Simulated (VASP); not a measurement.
# RbBr (P1) in VASP: a series of runs, part 2 of 2

VASP 6.6.1.

**3. Single point, PBE**

File INCAR:

```
ALGO = Normal
EDIFF = 1E-6
ENCUT = 520
GGA = PE
ISIF = 2
ISMEAR = -1
LASPH = True
LCHARG = True
LELF = True
LREAL = False
LVHAR = True
LWAVE = False
NBANDS = 24
NELM = 100
PREC = Accurate
SIGMA = 0.08
```

File KPOINTS:

```
k-points
0
Gamma
  3 5 5
```

File POSCAR:

```
RbBr
1.0
    0.0000000000      6.8540000000      6.8540000000
    3.4270000000      0.0000000000      3.4270000000
    3.4270000000      3.4270000000      0.0000000000
Rb Br
2 2
Direct
   -0.0024062591     -0.0112627663     -0.0101936096
    0.5209393055     -0.0049626495      0.0127055734
    0.2509889116      0.5161213890      0.4827478844
    0.7328487744      0.4956248906      0.5407258535
```

Potentials or basis: VASP PAW PBE potentials, release 64 (Rb_sv, Br).

Run with:

```console
> cat potpaw_PBE.64/Rb_sv/POTCAR potpaw_PBE.64/Br/POTCAR > POTCAR
> mpirun -np 1 vasp_std > vasp.out
```

OUTCAR:

```text
EDIFF = 1E-6
   ENCUT = 520
   GGA = PE
   ISIF = 2
   ISMEAR = -1
   LASPH = True
   LREAL = False
   NELM = 100
   PREC = Accurate

 ion  position               nearest neighbor table
   1  0.998  0.989  0.990-   3 3.36   4 3.36   3 3.43   4 3.51   3 3.54   4 3.63   2 4.55   2 4.76
                             2 4.80   2 4.91   2 4.95   2 5.14
   2  0.521  0.995  0.013-   4 3.17   4 3.27   4 3.34   3 3.41   3 3.50   3 3.67   1 4.55   1 4.76
                             1 4.80   1 4.91   1 4.95   1 5.14
   3  0.251  0.516  0.483-   1 3.36   2 3.41   1 3.43   2 3.50   1 3.54   2 3.67
   4  0.733  0.496  0.541-   2 3.17   2 3.27   2 3.34   1 3.36   1 3.51   1 3.63

  LATTYP: Found a trigonal (rhomboedric) cell.
 ALAT       =     8.3944013485
 COS(alpha) =     0.8333333333

  Lattice vectors:

 A1 = (   3.4270000000,  -3.4270000000,  -6.8540000000)
 A2 = (   6.8540000000,  -3.4270000000,  -3.4270000000)
 A3 = (   3.4270000000,  -6.8540000000,  -3.4270000000)

Analysis of symmetry for initial positions (statically):
=====================================================================
 Subroutine PRICEL returns:
[... 197 lines left out ...]

 val. band max:       -1.6503098831   @ k =   0.0000   0.0000   0.0000
 cond. band min:       2.5963693335   @ k =   0.0000   0.0000   0.0000
 fundamental gap:      4.2466792166
 Fermi energy:         0.1854824063

 k-point     1 :       0.0000    0.0000    0.0000
  band No.  band energies     occupation
      1     -26.2796      2.00000
      2     -26.0517      2.00000
      3     -14.1377      2.00000
      4     -13.7812      2.00000
      5     -10.3646      2.00000
      6     -10.3579      2.00000
[... 637 lines left out ...]
     23       7.2396      0.00000
     24       7.5566      0.00000

 [... further k-points ...]

------------------------ aborting loop because EDIFF is reached ----------------------------------------

  FORCE on cell =-STRESS in cart. coord.  units (eV):
  Direction    XX          YY          ZZ          XY          YZ          ZX
  --------------------------------------------------------------------------------------
  -------------------------------------------------------------------------------------
  Total        1.1554783      1.3374745      1.4775980      0.0185887     -0.0873885      0.0631409
  in kB       11.4992646     13.3104818     14.7049847      0.1849934     -0.8696859      0.6283750
  external PRESSURE =      13.1715770 kB  Pullay stress =       0.0000000 kB

 VOLUME and BASIS-vectors are now :
 -----------------------------------------------------------------------------
  energy-cutoff  :      520.00
  volume of cell :      160.99
      direct lattice vectors                 reciprocal lattice vectors
     0.000000000  6.854000000  6.854000000    -0.072950102  0.072950102  0.072950102
     3.427000000  0.000000000  3.427000000     0.145900204 -0.145900204  0.145900204
     3.427000000  3.427000000  0.000000000     0.145900204  0.145900204 -0.145900204

 POSITION                                       TOTAL-FORCE (eV/Angst)
 -----------------------------------------------------------------------------------
      6.78047     10.22957     10.22591         0.054509      0.147685      0.101578
      3.45354      3.61406      6.98051         0.112900     -0.300511     -0.404023
      3.42312      3.37465      3.48903         0.018199      0.051277     -0.077052
      3.55157      6.87601      6.72145        -0.185608      0.101549      0.379497
 -----------------------------------------------------------------------------------
    total drift:                                0.000124     -0.000187     -0.000121

  FREE ENERGIE OF THE ION-ELECTRON SYSTEM (eV)
  ---------------------------------------------------
  free  energy   TOTEN  =       -12.0961994533 eV

  energy  without entropy=      -12.0961994532  energy(sigma->0) =      -12.09619945
```

OSZICAR:

```text
N       E                     dE             d eps       ncg     rms          rms(c)
DAV:   1     0.205019970938E+03    0.20502E+03   -0.13349E+04  1824   0.113E+03
DAV:   2     0.447711767430E+01   -0.20054E+03   -0.19047E+03  2584   0.214E+02
DAV:   3    -0.122153402356E+02   -0.16692E+02   -0.16620E+02  2856   0.627E+01
DAV:   4    -0.125417090298E+02   -0.32637E+00   -0.32601E+00  2608   0.875E+00
DAV:   5    -0.125503595848E+02   -0.86506E-02   -0.86502E-02  2688   0.120E+00    0.433E+00
DAV:   6    -0.121064143251E+02    0.44395E+00   -0.69631E-01  2216   0.303E+00    0.301E+00
DAV:   7    -0.120716504970E+02    0.34764E-01   -0.39071E-01  2368   0.236E+00    0.135E+00
DAV:   8    -0.120929485609E+02   -0.21298E-01   -0.49476E-02  2624   0.949E-01    0.156E-01
DAV:   9    -0.120949796897E+02   -0.20311E-02   -0.46658E-03  2416   0.286E-01    0.946E-02
DAV:  10    -0.120960638567E+02   -0.10842E-02   -0.97411E-04  2320   0.162E-01    0.215E-02
DAV:  11    -0.120961820165E+02   -0.11816E-03   -0.10993E-04  2536   0.552E-02    0.109E-02
DAV:  12    -0.120961987663E+02   -0.16750E-04   -0.26147E-05  2360   0.276E-02    0.274E-03
DAV:  13    -0.120961994533E+02   -0.68699E-06   -0.10234E-06  1856   0.524E-03
   1 F= -.12096199E+02 E0= -.12096199E+02  d E =-.117377E-09
```

Wall time 2.4 min (1 thread of AMD EPYC 7R13 (Zen 3), shared host); peak memory 0.32 GiB.

What came out:

```
Free energy            : -12.0962 eV
Pressure               : 1.3 GPa
Largest force          : 0.516 eV/Å
Band gap on the k mesh : 4.25 eV
```

Forces on the atoms (eV/Å):
```
Rb   0.055  0.148  0.102
Rb   0.113 -0.301 -0.404
Br   0.018  0.051 -0.077
Br  -0.186  0.102  0.379
```

Levels at points of the mesh, in eV from the valence-band top:
```csv
k point,band 14,band 15,band 16,band 17,band 18,band 19
"(0.00, 0.00, 0.00)",-0.09,-0.03,0.00,4.25,6.69,7.10
```

**4. Single point, PBE**

File INCAR:

```
ALGO = Normal ; EDIFF = 1E-6
ENCUT = 520 ; GGA = PE
ISIF = 2 ; ISMEAR = -1
LASPH = T ; LCHARG = F
LREAL = F ; LWAVE = F
NBANDS = 24 ; NELM = 60
PREC = Accurate ; SIGMA = 0.08
```

KPOINTS is that of step 3.

File POSCAR:

```
RbBr
1.0
    0.0000000000      6.8540000000      6.8540000000
    3.4270000000      0.0000000000      3.4270000000
    3.4270000000      3.4270000000      0.0000000000
Rb Br
2 2
Direct
   -0.0009658594     -0.0066060694     -0.0100125474
    0.5142246134     -0.0016721622      0.0058845929
    0.2493862708      0.5112219142      0.4912709367
    0.7390486577      0.4973990371      0.5242478844
```

Run with:

```console
> cat potpaw_PBE.64/Rb_sv/POTCAR potpaw_PBE.64/Br/POTCAR > POTCAR
> mpirun -np 1 vasp_std > vasp.out
```

Wall time 2 min (1 thread of AMD EPYC 7R13 (Zen 3), shared host); peak memory 0.32 GiB.

It converged, with:

```
Free energy            : -12.1522 eV
Pressure               : 1.2 GPa
Largest force          : 0.335 eV/Å
Band gap on the k mesh : 4.31 eV
```

Forces on the atoms (eV/Å):
```
Rb   0.061  0.100  0.061
Rb   0.081 -0.206 -0.251
Br  -0.017  0.044 -0.036
Br  -0.126  0.063  0.226
```

Stress tensor (GPa, compression positive):
```
 1.09  0.01  0.02
 0.01  1.16 -0.04
 0.02 -0.04  1.22
```

Levels at points of the mesh, in eV from the valence-band top:
| k point | band 13 | band 14 | band 15 | band 16 | band 17 | band 18 | band 19 | band 20 |
| --- | --- | --- | --- | --- | --- | --- | --- | --- |
| (0.00, 0.00, 0.00) | -0.44 | -0.04 | -0.02 | 0.00 | 4.31 | 6.75 | 7.20 | 7.23 |

**5. Single point, PBE**

File INCAR:

```
SYSTEM = RbBr
PREC = Accurate ; ENCUT = 520
EDIFF = 1E-7 ; ISMEAR = -1
SIGMA = 0.08 ; LREAL = .False.
LASPH = .True. ; NELM = 80
ALGO = Normal ; ISIF = 2
LWAVE = .False. ; LCHARG = .False.
GGA = PE ; NBANDS = 24
```

File KPOINTS:

```
regular mesh
0
Gamma
  3 5 5
  0 0 0
```

File POSCAR:

```
RbBr
1.0
    0.0000000000      6.8540000000      6.8540000000
    3.4270000000      0.0000000000      3.4270000000
    3.4270000000      3.4270000000      0.0000000000
Rb Br
2 2
Direct
   -0.0024061862     -0.0112629122     -0.0101937555
    0.5209395244     -0.0049627954      0.0127057193
    0.2509888386      0.5161215349      0.4827477385
    0.7328484097      0.4956247447      0.5407265830
```

Run with:

```console
> cat potpaw_PBE.64/Rb_sv/POTCAR potpaw_PBE.64/Br/POTCAR > POTCAR
> mpirun -np 1 vasp_std > vasp.out
```

It took 2.5 min on 1 thread of AMD EPYC 7R13 (Zen 3), shared host; peak memory 0.32 GiB.

The run converged. Its results:

| Quantity | Value |
| --- | --- |
| Free energy | -12.0962 eV |
| Pressure | 1.3 GPa |
| Largest force | 0.516 eV/Å |
| Band gap on the k mesh | 4.25 eV |

Forces in eV/Å, atoms in the order of the input:
```
Rb   0.055  0.148  0.101
Rb   0.113 -0.300 -0.404
Br   0.018  0.051 -0.077
Br  -0.186  0.102  0.380
```

Stress tensor (GPa, compression positive):
```
 1.15  0.02  0.06
 0.02  1.33 -0.09
 0.06 -0.09  1.47
```

Levels at points of the mesh, in eV from the valence-band top:
```tsv
k point	band 13	band 14	band 15	band 16	band 17	band 18	band 19	band 20
(0.00, 0.00, 0.00)	-0.54	-0.09	-0.03	0.00	4.25	6.69	7.10	7.16
```

PBE gaps usually lie below the measured ones, often by a third to a half.
